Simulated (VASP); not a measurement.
# Pd (Cmce) in VASP: single point with r2SCAN

Aim: the single point of Pd with r2SCAN.

All numbers are computed with VASP 6.6.1; they aren't measurements. Logs are shortened: lines on timing, memory, paths and dates and some standing lists are left out, and cuts for length are marked.

**1. The cell of the first run**

The structure is orthorhombic, space group Cmce (No. 64). Conventional cell: a = 3.106 Å, b = 9.851 Å, c = 4.109 Å, α = 90.00°, β = 90.00°, γ = 90.00°. Pd (site symmetry m) has 3 Pd at 2.03 to 2.07 Å within 2.7 Å.

**2. Single point, r2SCAN**

POSCAR

```
Pd
1.0
    1.5527781304     -4.9257312295      0.0000000000
    1.5527781304      4.9257312295      0.0000000000
    0.0000000000      0.0000000000      4.1094671971
Pd
4
Direct
    0.0980000000      0.9020000000      0.9100000000
    0.5980000000      0.4020000000      0.5900000000
    0.9020000000      0.0980000000      0.0900000000
    0.4020000000      0.5980000000      0.4100000000
```

INCAR.step1

```
SYSTEM = Pd
PREC = Accurate
ENCUT = 690
ISMEAR = 0
SIGMA = 0.1
LREAL = .FALSE.
LASPH = .TRUE.
NELM = 120
NBANDS = 44
GGA = PE
ALGO = Normal
EDIFF = 1E-5
LWAVE = .TRUE.
LCHARG = .FALSE.
GGA_COMPAT = .FALSE.
```

INCAR.step2

```
SYSTEM = Pd
PREC = Accurate
ENCUT = 690
EDIFF = 1E-6
ISMEAR = 0
SIGMA = 0.1
LREAL = .FALSE.
LASPH = .TRUE.
NELM = 120
ALGO = Normal
ISIF = 2
LWAVE = .FALSE.
LCHARG = .FALSE.
METAGGA = R2SCAN
LMIXTAU = .TRUE.
NBANDS = 44
ISTART = 1
GGA_COMPAT = .FALSE.
```

KPOINTS

```
Automatic mesh
0
G
  6 6 4
  0 0 0
```

Potentials or basis: VASP PAW PBE potentials, release 64 (Pd_sv_GW).

Command:

```sh
$ cat potpaw_PBE.64/Pd_sv_GW/POTCAR > POTCAR
$ cp INCAR.step1 INCAR
$ mpirun -np 1 vasp_std > vasp.out
$ cp INCAR.step2 INCAR
$ mpirun -np 1 vasp_std > vasp.out
```

OUTCAR:

```text
SYSTEM = Pd
   PREC = Accurate
   ENCUT = 690
   EDIFF = 1E-6
   ISMEAR = 0
   LREAL = .FALSE.
   LASPH = .TRUE.
   NELM = 120
   ISIF = 2
   METAGGA = R2SCAN
   ISTART = 1

 ion  position               nearest neighbor table
   1  0.098  0.902  0.910-   2 2.03   2 2.03   3 2.07
   2  0.598  0.402  0.590-   1 2.03   1 2.03   4 2.07
   3  0.902  0.098  0.090-   4 2.03   4 2.03   1 2.07
   4  0.402  0.598  0.410-   3 2.03   3 2.03   2 2.07

  LATTYP: Found a base centered orthorhombic cell.
 ALAT       =     3.1055562608
 B/A-ratio  =     3.1722054382
 C/A-ratio  =     1.3232628399

  Lattice vectors:

 A1 = (   1.5527781304,  -4.9257312295,   0.0000000000)
 A2 = (   1.5527781304,   4.9257312295,   0.0000000000)
 A3 = (   0.0000000000,   0.0000000000,   4.1094671971)

Analysis of symmetry for initial positions (statically):
=====================================================================
 Subroutine PRICEL returns:
 Original cell was already a primitive cell.

 Routine SETGRP: Setting up the symmetry group for a
 base centered orthorhombic supercell.

 Subroutine GETGRP returns: Found  8 space group operations
 (whereof  4 operations were pure point group operations)
 out of a pool of  8 trial point group operations.

The static configuration has the point symmetry C_2h.
 The point group associated with its full space group is D_2h.

Analysis of symmetry for dynamics (positions and initial velocities):
=====================================================================
 Subroutine PRICEL returns:
 Original cell was already a primitive cell.

 Routine SETGRP: Setting up the symmetry group for a
 base centered orthorhombic supercell.

 Subroutine GETGRP returns: Found  8 space group operations
 (whereof  4 operations were pure point group operations)
 out of a pool of  8 trial point group operations.

The dynamic configuration has the point symmetry C_2h.
 The point group associated with its full space group is D_2h.

 Subroutine INISYM returns: Found  8 space group operations
 (whereof  4 operations are pure point group operations),
 and found     1 'primitive' translations

----------------------------------------------------------------------------------------

                                     Primitive cell

  volume of cell :      62.8631

  direct lattice vectors                    reciprocal lattice vectors
     1.552778130 -4.925731230  0.000000000     0.322003505 -0.101507771  0.000000000
     1.552778130  4.925731230  0.000000000     0.322003505  0.101507771  0.000000000
     0.000000000  0.000000000  4.109467197     0.000000000  0.000000000  0.243340548

  length of vectors
     5.164682765  5.164682765  4.109467197     0.337624177  0.337624177  0.243340548

  position of ions in fractional coordinates (direct lattice)
     0.098000000  0.902000000  0.910000000
     0.598000000  0.402000000  0.590000000
     0.902000000  0.098000000  0.090000000
     0.402000000  0.598000000  0.410000000

  ion indices of the primitive-cell ions
   primitive index   ion index
                 1           1
                 2           2
                 3           3
                 4           4

----------------------------------------------------------------------------------------

 KPOINTS: Automatic mesh

Automatic generation of k-mesh.
 Grid dimensions read from file:
 generate k-points for:    6    6    4

 Generating k-lattice:

  Cartesian coordinates                     Fractional coordinates (reciprocal lattice)
     0.053667251 -0.016917962  0.000000000     0.166666667  0.000000000  0.000000000
     0.053667251  0.016917962  0.000000000     0.000000000  0.166666667  0.000000000
     0.000000000  0.000000000  0.060835137     0.000000000  0.000000000  0.250000000

  Length of vectors
     0.056270696  0.056270696  0.060835137

  Shift w.r.t. Gamma in fractional coordinates (k-lattice)
     0.000000000  0.000000000  0.000000000

 Subroutine IBZKPT returns following result:
 ===========================================

 Found     39 irreducible k-points:

 Following reciprocal coordinates:
            Coordinates               Weight
  0.000000  0.000000  0.000000      1.000000
  0.166667  0.000000  0.000000      4.000000
  0.333333  0.000000  0.000000      4.000000
  0.500000  0.000000  0.000000      2.000000
  0.166667  0.166667  0.000000      2.000000
  0.333333  0.166667  0.000000      4.000000
[... 16 lines left out ...]
  0.333333  0.333333  0.250000      4.000000
  0.500000  0.333333  0.250000      8.000000
 [... further k-points ...]
   k-points           NKPTS =     39   k-points in BZ     NKDIM =     39   number of bands    NBANDS=     44
   number of dos      NEDOS =    301   number of ions     NIONS =      4
   total plane-waves  NPLWV =  82944
   dimension x,y,z NGX =    48 NGY =   48 NGZ =   36
   dimension x,y,z NGXF=    96 NGYF=   96 NGZF=   72
   ions per type =               4
   NGX,Y,Z   is equivalent  to a cutoff of  15.45, 15.45, 14.56 a.u.
   NGXF,Y,Z  is equivalent  to a cutoff of  30.90, 30.90, 29.13 a.u.
 SYSTEM =  Pd
   PREC   = accura    normal or accurate (medium, high low for compatibility)
   ISTART =      1    job   : 0-new  1-cont  2-samecut
   ICHARG =      0    charge: 1-file 2-atom 10-const
   ISPIN  =      1    spin polarized calculation?
   LNONCOLLINEAR =      F non collinear calculations
   LSORBIT =      F    spin-orbit coupling
   LASPH  =      T    aspherical Exc in radial PAW
   ENCUT  =  690.0 eV  50.71 Ry    7.12 a.u.  11.06 11.06  8.80*2*pi/ulx,y,z
   NELM   =    120;   NELMIN=  2; NELMDL=  0     # of ELM steps
   EDIFF  = 0.1E-05   stopping-criterion for ELM
   LREAL  =      F    real-space projection
   EDIFFG = 0.1E-04   stopping-criterion for IOM
   NSW    =      0    number of steps for IOM
   IBRION =     -1    ionic relax: 0-MD 1-quasi-New 2-CG
   NFREE  =      0    steps in history (QN), initial steepest desc. (CG)
   ISIF   =      2    stress and relaxation
   ISYM   =      2    0-nonsym 1-usesym 2-fastsym
   POTIM  = 0.5000    time-step for ionic-motion
   TEBEG  =    0.0;   TEEND  =   0.0 temperature during run
   PSTRESS=    0.0 pullay stress
   NELECT =      72.0000    total number of electrons
   NUPDOWN=      -1.0000    fix difference up-down
   EMIN   =  10.00;   EMAX   =-10.00  energy-range for DOS
   EFERMI =   0.00;   METHOD = LEGACY
   ISMEAR =     0;   SIGMA  =   0.10  broadening in eV -4-tet -1-fermi 0-gaus
   EFERMI_NEDOS =   21; number of points for ismear=-14 and -15
   IALGO  =     38    algorithm
   IMIX   =      4    mixing-type and parameters
     AMIX     =   0.40;   BMIX     =  1.00
     AMIX_MAG =   1.60;   BMIX_MAG =  1.00
  volume/ion in A,a.u.               =      15.72       106.06
  Fermi-wavevector in a.u.,A,eV,Ry     =   1.712854  3.236826 39.917728  2.933870
  Thomas-Fermi vector in A             =   2.790706
   LORBIT       =      0    0 simple, 1 ext, 2 COOP (PROOUT), +10 PAW based schemes
   METAGGA = R2SCAN    functional components
   LHFCALC =     F    Hartree Fock is set to
   AEXX    =    0.0000 exact exchange contribution
   IVDW    =     0    specifies the selected vdW correction
   LEPSILON=     F    determine dielectric tensor
   LRPA    =     F    only Hartree local field effects (RPA)
 non-spin polarized calculation
 Gauss-broadening in eV      SIGMA  =   0.10
  energy-cutoff  :      690.00
  volume of cell :       62.86
 maximum number of plane-waves:      2608
 NGX is ok and might be reduce to    48

 number of electron      71.9999989 magnetization

 Free energy of the ion-electron system (eV)
  ---------------------------------------------------
  ext. energy  EPLUGINS =         0.00000000
  ---------------------------------------------------
  free energy    TOTEN  =       -70.67332083 eV

  energy without entropy =      -70.64867284  energy(sigma->0) =      -70.66099683

 E-fermi :   8.6252     XC(G=0): -13.5360

 val. band max:        8.6122287004   @ k =   0.1667   0.0000   0.2500
 cond. band min:       8.6460718362   @ k =   0.3333   0.3333   0.0000
 fundamental gap:      0.0338431357
 Fermi energy:         8.6251954883

 k-point     1 :       0.0000    0.0000    0.0000
  band No.  band energies     occupation
      1     -79.9386      2.00000
      2     -79.6554      2.00000
      3     -79.2638      2.00000
      4     -78.9731      2.00000
      5     -45.7420      2.00000
      6     -45.6703      2.00000
[... 36 lines left out ...]
     43      20.2993      0.00000
     44      20.3563      0.00000

 k-point     2 :       0.1667    0.0000    0.0000
  band No.  band energies     occupation
      1     -79.8935      2.00000
      2     -79.6100      2.00000
      3     -79.3091      2.00000
      4     -79.0191      2.00000
      5     -45.7400      2.00000
      6     -45.7217      2.00000
[... 36 lines left out ...]
     43      18.4305      0.00000
     44      19.9580      0.00000

 k-point     3 :       0.3333    0.0000    0.0000
  band No.  band energies     occupation
      1     -79.7702      2.00000
      2     -79.4858      2.00000
      3     -79.4327      2.00000
      4     -79.1446      2.00000
      5     -45.7889      2.00000
      6     -45.7524      2.00000
[... 36 lines left out ...]
     43      16.4500      0.00000
     44      19.4133      0.00000

 k-point     4 :       0.5000    0.0000    0.0000
  band No.  band energies     occupation
      1     -79.6015      2.00000
      2     -79.6015      2.00000
      3     -79.3155      2.00000
      4     -79.3155      2.00000
      5     -45.7884      2.00000
      6     -45.7884      2.00000
[... 882 lines left out ...]
     43      19.8438      0.00000
     44      20.6286      0.00000

 k-point    23 :       0.3333    0.3333    0.2500
  band No.  band energies     occupation
      1     -79.7462      2.00000
      2     -79.5805      2.00000
      3     -79.3377      2.00000
      4     -79.1689      2.00000
      5     -45.7742      2.00000
      6     -45.7257      2.00000
[... 36 lines left out ...]
     43      18.9941      0.00000
     44      19.3161      0.00000

 k-point    24 :       0.5000    0.3333    0.2500
  band No.  band energies     occupation
      1     -79.8637      2.00000
      2     -79.6756      2.00000
      3     -79.2429      2.00000
      4     -79.0497      2.00000
      5     -45.7015      2.00000
      6     -45.6867      2.00000
[... 36 lines left out ...]
     43      20.4744      0.00000
     44      21.3779      0.00000

 [... further k-points ...]
[... 5 lines left out ...]
  --------------------------------------------------------------------------------------
  -------------------------------------------------------------------------------------
  Total       58.7719952     35.0575393     46.1449830      0.0000000     -0.0000000      0.0000000
  in kB     1497.9088480    893.5037531   1176.0869792      0.0000000     -0.0000000      0.0000000
  external PRESSURE =    1189.1665268 kB  Pullay stress =       0.0000000 kB

 VOLUME and BASIS-vectors are now :
 -----------------------------------------------------------------------------
  energy-cutoff  :      690.00
  volume of cell :       62.86
      direct lattice vectors                 reciprocal lattice vectors
     1.552778130 -4.925731230  0.000000000     0.322003505 -0.101507771  0.000000000
     1.552778130  4.925731230  0.000000000     0.322003505  0.101507771  0.000000000
     0.000000000  0.000000000  4.109467197     0.000000000  0.000000000  0.243340548

 POSITION                                       TOTAL-FORCE (eV/Angst)
 -----------------------------------------------------------------------------------
      1.55278      3.96029      3.73962         0.000000    -10.566710     13.213307
      1.55278     -0.96544      2.42459         0.000000    -10.566710    -13.213307
      1.55278     -3.96029      0.36985         0.000000     10.566710    -13.213307
      1.55278      0.96544      1.68488         0.000000     10.566710     13.213307
 -----------------------------------------------------------------------------------
    total drift:                                0.000000      0.000000      0.000000

  FREE ENERGIE OF THE ION-ELECTRON SYSTEM (eV)
  ---------------------------------------------------
  free  energy   TOTEN  =       -70.6733208305 eV

  energy  without entropy=      -70.6486728394  energy(sigma->0) =      -70.66099683
```

Run time: 25 min. Hardware: 1 thread of AMD EPYC 7R43 (Zen 3), shared host; peak memory 0.34 GiB.

What came out:

| Property | Result |
| --- | --- |
| Free energy | -70.6733 eV |
| Pressure | 118.9 GPa |
| Largest force | 16.919 eV/Å |
| Band gap on the k mesh | zero (bands 36 and 37 overlap by 0.93 eV) |

Forces on the atoms (eV/Å):
```
Pd    0.000 -10.567  13.213
Pd    0.000 -10.567 -13.213
Pd    0.000  10.567 -13.213
Pd    0.000  10.567  13.213
```

Levels at points of the mesh, in eV from the Fermi level:
| k point | band 32 | band 33 | band 34 | band 35 | band 36 | band 37 | band 38 | band 39 | band 40 | band 41 |
| --- | --- | --- | --- | --- | --- | --- | --- | --- | --- | --- |
| (0.00, 0.00, 0.00) | -1.76 | -0.80 | -0.77 | 0.22 | 0.40 | 0.68 | 1.01 | 2.98 | 5.18 | 6.53 |
| (0.50, 0.00, 0.00) | -2.44 | -1.24 | -1.24 | -0.40 | -0.40 | 0.16 | 0.16 | 4.02 | 4.02 | 8.25 |
| (0.50, 0.50, 0.00) | -1.29 | -1.02 | -0.73 | -0.49 | 0.53 | 0.57 | 1.00 | 6.61 | 7.03 | 7.47 |
| (0.00, 0.00, 0.50) | -1.60 | -1.58 | -1.58 | -0.22 | -0.22 | -0.13 | -0.13 | 4.00 | 4.00 | 6.79 |
| (0.50, 0.00, 0.50) | -2.57 | -0.65 | -0.65 | -0.13 | -0.13 | 1.00 | 1.00 | 4.24 | 4.24 | 5.87 |
| (0.50, 0.50, 0.50) | -1.49 | -1.36 | -1.36 | -0.27 | -0.27 | -0.27 | -0.27 | 0.64 | 0.64 | 12.11 |

Caveat: the k points lie up to 0.38 Å⁻¹ apart, too coarse for converged energies and pressures of a metal; the PAW data sets were made with another functional, which shifts forces and pressure a little.

The gap in the log of VASP goes by the Fermi energy; the results here count the filled bands.